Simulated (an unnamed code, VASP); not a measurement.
This is a calculation of NiO2 for the unnamed code.

The input input.yaml:

```yaml
crystal:
  lattice:
    - [2.7609558516, 0.0, 0.0]
    - [-1.3804779258, 2.3910579062, 0.0]
    - [0.0, 0.0, 4.5558562541]
  atoms:
    - { symbol: Ni, position: [0.0, 0.0, 0.5], spin: 1.0 }
    - { symbol: O, position: [0.3333333333, 0.6666666667, 0.293961] }
    - { symbol: O, position: [0.6666666667, 0.3333333333, 0.706039] }
hamiltonian:
  xc: pbesol
  pseudopotentials: { kind: paw }
magnetization:
  spin_polarized: true
kpoints:
  mp_grid: { grid: [11, 11, 6] }
scf:
  occupations: { method: fermi_dirac, width: 0.05 }
output:
  forces: true
  stress: true
  eigenvalues: true
```

Potentials or basis: unnamed-code PAW.

Command:

```sh
$ dft run input.yaml --threads 1 --pin off --max-ram 3584MiB --backend cpu --events-out ev --progress --plain --runs-dir out
```

Q: Translate it to VASP 6.6.1. Potentials there: VASP PAW PBE potentials, release 64 (Ni, O).

A: As run (the cutoff follows the program's own potentials):

INCAR

```
  PREC = Accurate
  ENCUT = 520
  EDIFF = 1E-7
  ISMEAR = -1
  SIGMA = 0.05
  LREAL = False
  LASPH = True
  NELM = 150
  ALGO = Normal
  ISIF = 2
  LWAVE = False
  LCHARG = False
  ISPIN = 2
  MAGMOM = 1 0 0
  LORBIT = 11
  LMAXMIX = 4
  GGA = PS
  NBANDS = 22
```

Contents of KPOINTS:

```
Automatic mesh
0
Gamma
  11 11 6
```

Contents of POSCAR:

```
NiO2
1.0
    2.7609558516      0.0000000000      0.0000000000
   -1.3804779258      2.3910579062      0.0000000000
    0.0000000000      0.0000000000      4.5558562541
Ni O
1 2
Direct
    0.0000000000      0.0000000000      0.5000000000
    0.3333333333      0.6666666667      0.2939610000
    0.6666666667      0.3333333333      0.7060390000
```

Potentials or basis: VASP PAW PBE potentials, release 64 (Ni, O).

Command:

```sh
$ cat potpaw_PBE.64/Ni/POTCAR potpaw_PBE.64/O/POTCAR > POTCAR
$ mpirun -np 1 vasp_std > vasp.out
```

Both were run:

|  | VASP | unnamed code | unnamed code less VASP |
| --- | --- | --- | --- |
| gap on the k mesh at the Fermi level (eV) | 0.91 | 0.93 | +0.027 |
| least direct gap on the mesh (eV) | 1.19 | 1.22 | +0.029 |
| pressure (GPa) | 4.4 | 3.6 | -0.74 |
| traceless stress, the component that is largest in VASP (GPa) | -2.32 | -1.99 | +0.330 |
| rms of the force components (eV/Å) | 0.074 | 0.040 | -0.0348 |
| net moment per atom (μB) | 0.00 | 0.00 | 0.000 |

VASP's potentials were made for PBE, not for PBEsol. Atom by atom the forces differ by 0.035 eV/Å (rms over components). VASP's potentials hold 22 valence electrons a cell and the unnamed code's 30, so a difference there can come from the potentials and not from the codes.

Noted on the unnamed code's run: odd divisions of the mesh miss points on the zone boundary, where band edges often lie, so the gap on the mesh can be too wide.

Run times:

|  | unnamed code | VASP |
| --- | --- | --- |
| wall time | 6.1 s | not given |
| run on | 1 thread | 1 core |
| processor | Intel Xeon at 2.3 GHz | Intel Xeon Platinum 8488C (Sapphire Rapids) |
| launch command | `dft run input.yaml --threads 1 --pin off --max-ram 3584MiB --backend cpu --events-out ev --progress --plain --runs-dir out` | `mpirun -np 1 vasp_std > vasp.out` |

Each time is that of a single run on a shared host, so it is rough. A time includes anything else that the run computed. The unnamed code was a development build.
